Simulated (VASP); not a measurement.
Write the native input for VASP 6.6.1 that does the following.

* Task: single point
* Functional: PBE
* Potentials or basis: VASP PAW PBE potentials, release 64 (Sr_sv, B, Ir)
* Cutoff: 420 eV
* k mesh: 3 × 3 × 3
* Occupations: fermi-dirac, width 0.05 eV
* Spin: no spin polarisation
* Dipole correction: no
* Further INCAR settings: ALGO = Normal; EDIFF = 1e-06; NBANDS = 40

The structure of Sr2B4Ir3 (a cell with a defect) lies in POSCAR:

```
Sr2B4Ir3
1.0
    0.0000000000      4.7544880000      3.0471390000
    0.0000000000     -4.7544880000      3.0471390000
    5.4213490000      0.0000000000     -3.0471390000
Sr B Ir
2 4 3
Direct
   -0.0188496684     -0.0218110809     -0.0402121317
    0.7518179302      0.2489496929      0.5014408775
    0.3059781667      0.6190640342      0.0016173096
    0.6978468521      0.3792045503      0.0015999708
    0.3982053225      0.5384757365      0.4867166825
    0.0909490104      0.9448680865      0.4866744421
    0.3758181110      0.3730234884      0.7493716047
    0.6385575939      0.6357520342      0.2749147860
    0.1255227875      0.6226802101      0.2488450753
```

The input as run:

INCAR

```
PREC = Accurate ; ENCUT = 420
EDIFF = 1E-6 ; ISMEAR = -1
SIGMA = 0.05 ; LREAL = False
LASPH = True ; NELM = 120
ALGO = Normal ; ISIF = 2
LWAVE = False ; LCHARG = False
GGA = PE ; NBANDS = 40
GGA_COMPAT = False
```

KPOINTS

```
Automatic mesh
0
Gamma
  3 3 3
```

Potentials or basis: VASP PAW PBE potentials, release 64 (Sr_sv, B, Ir).

Run with:

```bash
$ cat potpaw_PBE.64/Sr_sv/POTCAR potpaw_PBE.64/B/POTCAR potpaw_PBE.64/Ir/POTCAR > POTCAR
$ mpirun -np 1 vasp_std > vasp.out
```

Results of the run:

| Item | Value |
| --- | --- |
| Pressure | -0.9 GPa |
| Largest force | 0.070 eV/Å |
| Band gap on the k mesh | zero (an odd number of electrons rules out a gap without spin polarisation) |

Caveat: the k points lie up to 0.45 Å⁻¹ apart, too coarse for converged energies and pressures of a metal; spin-orbit coupling is left out, which moves the levels of the heavy elements; an odd number of electrons without spin polarisation forces a metal; a magnetic or distorted state may lie lower.

It took 110 s on 1 thread of Intel Xeon 8481C (shared host), peak memory 0.27 GiB.
